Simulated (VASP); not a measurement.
# W (Im-3m) in VASP: single point with PBEsol

Aim: the single point of W with PBEsol.

All numbers are computed with VASP 6.6.1; they aren't measurements. Logs are shortened: lines on timing, memory, paths and dates and some standing lists are left out, and cuts for length are marked.

### 1 The cell of the first run

The structure is cubic, space group Im-3m (No. 229). Conventional cell: a = 3.154 Å, b = 3.154 Å, c = 3.154 Å, α = 90.00°, β = 90.00°, γ = 90.00°. W (site symmetry m-3m) has 14 W at 2.73 to 3.15 Å within 3.6 Å.

### 2 Single point, PBEsol

Input file INCAR:

```
SYSTEM = W
PREC     = Accurate       ! precision mode
ENCUT    = 500            ! plane-wave cutoff, eV
EDIFF    = 1E-6           ! SCF threshold, eV
ISMEAR   = 0              ! smearing method
SIGMA    = 0.1            ! smearing width, eV
LREAL    = .FALSE.        ! projectors in reciprocal space
LASPH    = .TRUE.         ! aspherical terms in the spheres
NELM     = 120            ! most SCF steps
ALGO     = Normal         ! electronic algorithm
ISIF     = 2              ! what is computed and relaxed
LWAVE    = .FALSE.        ! write WAVECAR
LCHARG   = .TRUE.         ! write CHGCAR
GGA      = PS             ! functional
LELF     = .TRUE.         ! ELF
LVHAR    = .TRUE.       
NBANDS   = 13             ! bands
GGA_COMPAT= .FALSE.
```

Input file KPOINTS:

```
Automatic mesh
0
G
  18 18 18
  0 0 0
```

Input file POSCAR:

```
W
1.0
   -1.5771782827      1.5771782827      1.5771782827
    1.5771782827     -1.5771782827      1.5771782827
    1.5771782827      1.5771782827     -1.5771782827
W
1
Direct
    0.0000000000      0.0000000000      0.0000000000
```

Potentials or basis: VASP PAW PBE potentials, release 64 (W_sv).

Run with:

```
> cat potpaw_PBE.64/W_sv/POTCAR > POTCAR
> mpirun -np 1 vasp_std > vasp.out
```

OUTCAR:

```text
SYSTEM = W
   PREC = Accurate
   ENCUT = 500
   EDIFF = 1E-6
   ISMEAR = 0
   LREAL = .FALSE.
   LASPH = .TRUE.
   NELM = 120
   ISIF = 2
   GGA = PS

 ion  position               nearest neighbor table
   1  0.000  0.000  0.000-

  LATTYP: Found a body centered cubic cell.
 ALAT       =     3.1543565654

  Lattice vectors:

 A1 = (  -1.5771782827,   1.5771782827,   1.5771782827)
 A2 = (   1.5771782827,  -1.5771782827,   1.5771782827)
 A3 = (   1.5771782827,   1.5771782827,  -1.5771782827)

Analysis of symmetry for initial positions (statically):
=====================================================================
 Subroutine PRICEL returns:
 Original cell was already a primitive cell.

 Routine SETGRP: Setting up the symmetry group for a
 body centered cubic supercell.

 Subroutine GETGRP returns: Found 48 space group operations
 (whereof 48 operations were pure point group operations)
 out of a pool of 48 trial point group operations.

The static configuration has the point symmetry O_h .

Analysis of symmetry for dynamics (positions and initial velocities):
=====================================================================
 Subroutine PRICEL returns:
 Original cell was already a primitive cell.

 Routine SETGRP: Setting up the symmetry group for a
 body centered cubic supercell.

 Subroutine GETGRP returns: Found 48 space group operations
 (whereof 48 operations were pure point group operations)
 out of a pool of 48 trial point group operations.

The dynamic configuration has the point symmetry O_h .

 Subroutine INISYM returns: Found 48 space group operations
 (whereof 48 operations are pure point group operations),
 and found     1 'primitive' translations

----------------------------------------------------------------------------------------

                                     Primitive cell

  volume of cell :      15.6929

  direct lattice vectors                    reciprocal lattice vectors
    -1.577178283  1.577178283  1.577178283     0.000000000  0.317021865  0.317021865
     1.577178283 -1.577178283  1.577178283     0.317021865  0.000000000  0.317021865
     1.577178283  1.577178283 -1.577178283     0.317021865  0.317021865  0.000000000

  length of vectors
     2.731752918  2.731752918  2.731752918     0.448336620  0.448336620  0.448336620

  position of ions in fractional coordinates (direct lattice)
     0.000000000  0.000000000  0.000000000

  ion indices of the primitive-cell ions
   primitive index   ion index
                 1           1

----------------------------------------------------------------------------------------

 KPOINTS: Automatic mesh

Automatic generation of k-mesh.
 Grid dimensions read from file:
 generate k-points for:   18   18   18

 Generating k-lattice:

  Cartesian coordinates                     Fractional coordinates (reciprocal lattice)
     0.000000000  0.017612326  0.017612326     0.055555556  0.000000000  0.000000000
     0.017612326  0.000000000  0.017612326     0.000000000  0.055555556  0.000000000
     0.017612326  0.017612326  0.000000000     0.000000000  0.000000000  0.055555556

  Length of vectors
     0.024907590  0.024907590  0.024907590

  Shift w.r.t. Gamma in fractional coordinates (k-lattice)
     0.000000000  0.000000000  0.000000000

 Subroutine IBZKPT returns following result:
 ===========================================

 Found    195 irreducible k-points:

 Following reciprocal coordinates:
            Coordinates               Weight
  0.000000  0.000000  0.000000      1.000000
  0.055556  0.000000  0.000000     12.000000
  0.111111  0.000000  0.000000     12.000000
  0.166667  0.000000  0.000000     12.000000
  0.222222  0.000000  0.000000     12.000000
  0.277778  0.000000  0.000000     12.000000
[... 16 lines left out ...]
  0.333333  0.111111  0.000000     48.000000
  0.388889  0.111111  0.000000     48.000000
 [... further k-points ...]
   k-points           NKPTS =    195   k-points in BZ     NKDIM =    195   number of bands    NBANDS=     13
   number of dos      NEDOS =    301   number of ions     NIONS =      1
   total plane-waves  NPLWV =   8000
   dimension x,y,z NGX =    20 NGY =   20 NGZ =   20
   dimension x,y,z NGXF=    40 NGYF=   40 NGZF=   40
   ions per type =               1
   NGX,Y,Z   is equivalent  to a cutoff of  12.17, 12.17, 12.17 a.u.
   NGXF,Y,Z  is equivalent  to a cutoff of  24.34, 24.34, 24.34 a.u.
 SYSTEM =  W
   PREC   = accura    normal or accurate (medium, high low for compatibility)
   ISTART =      0    job   : 0-new  1-cont  2-samecut
   ICHARG =      2    charge: 1-file 2-atom 10-const
   ISPIN  =      1    spin polarized calculation?
   LNONCOLLINEAR =      F non collinear calculations
   LSORBIT =      F    spin-orbit coupling
   LASPH  =      T    aspherical Exc in radial PAW
   ENCUT  =  500.0 eV  36.75 Ry    6.06 a.u.   4.98  4.98  4.98*2*pi/ulx,y,z
   NELM   =    120;   NELMIN=  2; NELMDL= -5     # of ELM steps
   EDIFF  = 0.1E-05   stopping-criterion for ELM
   LREAL  =      F    real-space projection
   EDIFFG = 0.1E-04   stopping-criterion for IOM
   NSW    =      0    number of steps for IOM
   IBRION =     -1    ionic relax: 0-MD 1-quasi-New 2-CG
   NFREE  =      0    steps in history (QN), initial steepest desc. (CG)
   ISIF   =      2    stress and relaxation
   ISYM   =      2    0-nonsym 1-usesym 2-fastsym
   POTIM  = 0.5000    time-step for ionic-motion
   TEBEG  =    0.0;   TEEND  =   0.0 temperature during run
   PSTRESS=    0.0 pullay stress
   NELECT =      14.0000    total number of electrons
   NUPDOWN=      -1.0000    fix difference up-down
   EMIN   =  10.00;   EMAX   =-10.00  energy-range for DOS
   EFERMI =   0.00;   METHOD = LEGACY
   ISMEAR =     0;   SIGMA  =   0.10  broadening in eV -4-tet -1-fermi 0-gaus
   EFERMI_NEDOS =   21; number of points for ismear=-14 and -15
   IALGO  =     38    algorithm
   IMIX   =      4    mixing-type and parameters
     AMIX     =   0.40;   BMIX     =  1.00
     AMIX_MAG =   1.60;   BMIX_MAG =  1.00
  volume/ion in A,a.u.               =      15.69       105.90
  Fermi-wavevector in a.u.,A,eV,Ry     =   1.575978  2.978166 33.792866  2.483706
  Thomas-Fermi vector in A             =   2.676880
   LORBIT       =      0    0 simple, 1 ext, 2 COOP (PROOUT), +10 PAW based schemes
   GGA     = PS    functional components
   LHFCALC =     F    Hartree Fock is set to
   AEXX    =    0.0000 exact exchange contribution
   IVDW    =     0    specifies the selected vdW correction
   LEPSILON=     F    determine dielectric tensor
   LRPA    =     F    only Hartree local field effects (RPA)
 non-spin polarized calculation
 Gauss-broadening in eV      SIGMA  =   0.10
  energy-cutoff  :      500.00
  volume of cell :       15.69
 maximum number of plane-waves:       418
   NGX =  9   NGY =  9   NGZ =  9

 number of electron      14.0000005 magnetization

 Free energy of the ion-electron system (eV)
  ---------------------------------------------------
  ext. energy  EPLUGINS =         0.00000000
  ---------------------------------------------------
  free energy    TOTEN  =       -13.80148444 eV

  energy without entropy =      -13.79805098  energy(sigma->0) =      -13.79976771

 E-fermi :  11.4128     XC(G=0): -13.8180

 val. band max:       11.4043538658   @ k =  -0.1667   0.1667   0.0556
 cond. band min:      11.4136933726   @ k =  -0.2778   0.3333   0.2222
 fundamental gap:      0.0093395068
 Fermi energy:        11.4128289178

 k-point     1 :       0.0000    0.0000    0.0000
  band No.  band energies     occupation
      1     -62.7099      2.00000
      2     -26.2527      2.00000
      3     -26.2527      2.00000
      4     -26.2527      2.00000
      5       1.7117      2.00000
      6      10.1702      2.00000
      7      10.1702      2.00000
      8      10.1702      2.00000
      9      13.6814      0.00000
     10      13.6814      0.00000
     11      25.9851      0.00000
     12      25.9851      0.00000
     13      25.9851      0.00000

 k-point     2 :       0.0556    0.0000    0.0000
  band No.  band energies     occupation
      1     -62.7057      2.00000
      2     -26.2966      2.00000
      3     -26.2664      2.00000
      4     -26.2530      2.00000
      5       1.8639      2.00000
      6      10.0770      2.00000
      7      10.1497      2.00000
      8      10.3169      2.00000
      9      13.5301      0.00000
     10      13.6820      0.00000
     11      26.1168      0.00000
     12      26.2434      0.00000
     13      26.3649      0.00000

 k-point     3 :       0.1111    0.0000    0.0000
  band No.  band energies     occupation
      1     -62.6936      2.00000
      2     -26.4214      2.00000
      3     -26.3053      2.00000
      4     -26.2536      2.00000
      5       2.3031      2.00000
      6       9.8196      2.00000
      7      10.0599      2.00000
      8      10.7522      2.00000
      9      13.2077      0.00000
     10      13.6916      0.00000
     11      26.4487      0.00000
     12      26.9941      0.00000
     13      27.3365      0.00000
[... 305 lines left out ...]
 k-point    23 :       0.3333    0.1111    0.0000
  band No.  band energies     occupation
      1     -62.5805      2.00000
      2     -27.4165      2.00000
      3     -26.6782      2.00000
      4     -26.3183      2.00000
      5       5.5248      2.00000
      6       8.0989      2.00000
      7      10.1066      2.00000
      8      13.3781      0.00000
      9      14.5757      0.00000
     10      16.8917      0.00000
     11      23.5599      0.00000
     12      24.8771      0.00000
     13      29.4230      0.00000

 k-point    24 :       0.3889    0.1111    0.0000
  band No.  band energies     occupation
      1     -62.5689      2.00000
      2     -27.5080      2.00000
      3     -26.7234      2.00000
      4     -26.3199      2.00000
      5       5.5135      2.00000
      6       7.9557      2.00000
      7      10.8524      2.00000
      8      13.4623      0.00000
      9      14.8139      0.00000
     10      17.9567      0.00000
     11      22.4752      0.00000
     12      24.0562      0.00000
     13      28.3952      0.00000

 [... further k-points ...]

------------------------ aborting loop because EDIFF is reached ----------------------------------------

  FORCE on cell =-STRESS in cart. coord.  units (eV):
  Direction    XX          YY          ZZ          XY          YZ          ZX
  --------------------------------------------------------------------------------------
  -------------------------------------------------------------------------------------
  Total        0.0621908      0.0621908      0.0621908      0.0000000     -0.0000000     -0.0000000
  in kB        6.3494238      6.3494238      6.3494238      0.0000000     -0.0000000     -0.0000000
  external PRESSURE =       6.3494238 kB  Pullay stress =       0.0000000 kB

 VOLUME and BASIS-vectors are now :
 -----------------------------------------------------------------------------
  energy-cutoff  :      500.00
  volume of cell :       15.69
      direct lattice vectors                 reciprocal lattice vectors
    -1.577178283  1.577178283  1.577178283     0.000000000  0.317021865  0.317021865
     1.577178283 -1.577178283  1.577178283     0.317021865  0.000000000  0.317021865
     1.577178283  1.577178283 -1.577178283     0.317021865  0.317021865  0.000000000

 POSITION                                       TOTAL-FORCE (eV/Angst)
 -----------------------------------------------------------------------------------
      0.00000      0.00000      0.00000         0.000000     -0.000000     -0.000000
 -----------------------------------------------------------------------------------
    total drift:                                0.000000     -0.000000      0.000000

  FREE ENERGIE OF THE ION-ELECTRON SYSTEM (eV)
  ---------------------------------------------------
  free  energy   TOTEN  =       -13.8014844394 eV

  energy  without entropy=      -13.7980509804  energy(sigma->0) =      -13.79976771
```

Wall time 17 s (1 thread of Intel Xeon 8481C, shared host); peak memory 0.15 GiB.

Results:

```yaml
Free_energy: -13.8015 eV
Pressure: 0.6 GPa
Band_gap_on_the_k_mesh: zero (bands 7 and 8 overlap by 6.50 eV)
```

Caveat: the PAW data sets were made with another functional, which shifts forces and pressure a little; spin-orbit coupling is left out, which moves the levels of the heavy elements.
